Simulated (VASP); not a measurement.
Ca2HfI:

```
CELL_PARAMETERS angstrom
5.05420 0.00000 0.00000
-2.52710 4.37707 0.00000
0.00000 0.00000 5.01685
ATOMIC_POSITIONS crystal
Ca 0.33333 0.66667 0.50000
Ca 0.66667 0.33333 0.50000
Hf 0.00000 0.00000 0.50000
I 0.00000 0.00000 0.00000
```

The cell was generated, and may not be a known phase.

```yaml
Program: VASP 6.6.1
Task: relaxation of cell and atoms
Functional: PBE
Potentials_or_basis: VASP PAW PBE potentials, release 64 (Ca_sv, Hf_pv, I)
Cutoff: 500 eV
k_mesh: 6 × 6 × 4
Occupations: gaussian, width 0.1 eV
Spin: no spin polarisation
```

At the start: pressure 20.0 GPa; volume 27.75 Å³/atom.

Problem. How do energy, volume and symmetry change on relaxing?

Solution. Over 7 steps the energy falls by 715.4 meV/atom and the volume is 44.49 Å³/atom (+60.3 %); space group P6/mmm (No. 191, to 0.1 Å) before and after.

Step by step:
| step | energy change (eV) | largest force (eV/Å) | pressure (GPa) | volume (Å³) |
| --- | --- | --- | --- | --- |
| 1 | 0.0000 | 0.0000 | 19.99 | 110.99 |
| 2 | -2.6180 | 0.0000 | 0.08 | 176.27 |
| 3 | -2.6186 | 0.0000 | 0.61 | 171.07 |
| 4 | -2.6203 | 0.0000 | 0.41 | 172.89 |
| 5 | -2.8355 | 0.0000 | -0.33 | 179.55 |
| 6 | -2.8539 | 0.0000 | -0.49 | 181.90 |
| 7 | -2.8616 | 0.0000 | -0.05 | 177.94 |

Final structure:
```cif
data_structure
_symmetry_space_group_name_H-M 'P 1'
_symmetry_Int_Tables_number 1
_cell_length_a 6.0446
_cell_length_b 6.0446
_cell_length_c 5.6237
_cell_angle_alpha 90.000
_cell_angle_beta 90.000
_cell_angle_gamma 120.000
_cell_volume 177.94
loop_
_atom_site_label
_atom_site_type_symbol
_atom_site_fract_x
_atom_site_fract_y
_atom_site_fract_z
_atom_site_occupancy
Ca1 Ca 0.33333 0.66667 0.50000 1
Ca2 Ca 0.66667 0.33333 0.50000 1
Hf1 Hf 0.00000 0.00000 0.50000 1
I1 I 0.00000 0.00000 0.00000 1
```

Caveat: the volume moved by over 15 % at a fixed basis, so the end points are rough.

Run time: the PBE cell relaxation behind this (4 atoms in its input) took 4 min of wall time on one MPI rank of Intel Xeon 8481C. The command was `mpirun -np 1 vasp_std > vasp.out`. The host was shared with other jobs, which can slow a run.
